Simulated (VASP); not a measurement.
Runs of VASP 6.6.1 on C. The structure is hexagonal, space group P6_3mc (No. 186). The conventional cell has a = 2.470 Å, b = 2.470 Å, c = 6.790 Å, α = 90.00°, β = 90.00°, γ = 120.00°. C (site symmetry 3m) has 3 C at 1.43 Å within 1.9 Å. Within 1.9 Å of C (site symmetry 3m) lie 3 C at 1.43 Å. 

```tsv
level	potentials or basis	pressure (GPa)	largest force (eV/Å)
RPBE	VASP PAW PBE potentials, release 64 (C)	3.4	0.56
LDA	VASP PAW LDA potentials, release 64 (C)	-8.3	0.59
PBE	VASP PAW PBE potentials, release 64 (C)	(a)	0.57
BLYP	VASP PAW PBE potentials, release 64 (C)	2.2	0.58
```

Alike in all rows: task single point; no spin polarisation; cell as given; k mesh 11 × 11 × 4; cutoff (eV) 600; smearing fermi-dirac 0.1 eV.

Question: Fill in the values left out.

Answer: (a) -0.4.

Caveats: this functional lacks dispersion, which binds layers or chains, so the pressure and a relaxed spacing across them are unreliable (at least some runs); the PAW data sets were made with another functional, which shifts forces and pressure a little (at least some runs); the cell stands under pressure (at least some runs); the stress differs along the axes, from -12 to -1 GPa (at least some runs).

Wall times with 4 atoms in the input: PBE single point, 29 s; BLYP single point, 33 s; LDA single point, 34 s; RPBE single point, 42 s. They ran on one MPI rank of Intel Xeon (Emerald Rapids) or Intel Xeon 8481C. Launch command: `mpirun -np 1 vasp_std > vasp.out`. This isn't a like-for-like benchmark. The hosts were shared with other jobs, which can slow a run.
